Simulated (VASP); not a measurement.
A run of VASP 6.6.1:

The input INCAR:

```
SYSTEM = C11O
ALGO = Normal
DIPOL = 0.5 0.5 0.322
EDIFF = 1E-6
ENCUT = 520
GGA = PE
IDIPOL = 3
ISIF = 2
ISMEAR = 0
IVDW = 12
LASPH = .TRUE.
LCHARG = .FALSE.
LDIPOL = .TRUE.
LREAL = .FALSE.
LWAVE = .FALSE.
NBANDS = 37
NELM = 80
PREC = Accurate
SIGMA = 0.05
```

The input KPOINTS:

```
k-points
0
G
  8 7 1
  0 0 0
```

Contents of POSCAR:

```
C11O
1.0
    3.6473242347      0.0000000000      0.0000000000
   -1.6658829406      3.9310150970      0.0000000000
    0.0000000000      0.0000000000     23.1809581692
C O
11 1
Direct
    0.5001799340      0.3333933113      0.1725554212
    0.4998200660      0.6666066887      0.1725554212
    0.5001799340      0.8333933113      0.2257231425
    0.4998200660      0.1666066887      0.2257231425
    0.5000212331      0.3353169669      0.2788716798
    0.4999787669      0.6646830331      0.2788716798
    0.5001286273      0.8366480408      0.3322552327
    0.4998713727      0.1633519592      0.3322552327
    0.4997623703      0.3544335274      0.3809574266
    0.5002376297      0.6455664726      0.3809574266
    0.9997623703      0.6044335274      0.5686114471
    0.9997623703      0.6044335274      0.5190017635
```

Potentials or basis: VASP PAW PBE potentials, release 64 (C, O).

The run is started by

```bash
$ cat potpaw_PBE.64/C/POTCAR potpaw_PBE.64/O/POTCAR > POTCAR
$ mpirun -np 1 vasp_std > vasp.out
```

Hardware: 1 thread of Oxide Virtual Turin-like Processor, on a shared host.

How long does it take, and how much memory?

It took 13 min on 1 thread of Oxide Virtual Turin-like Processor, on a shared host, peak memory 0.5 GiB. Counts: scf iterations 23, k points 29.
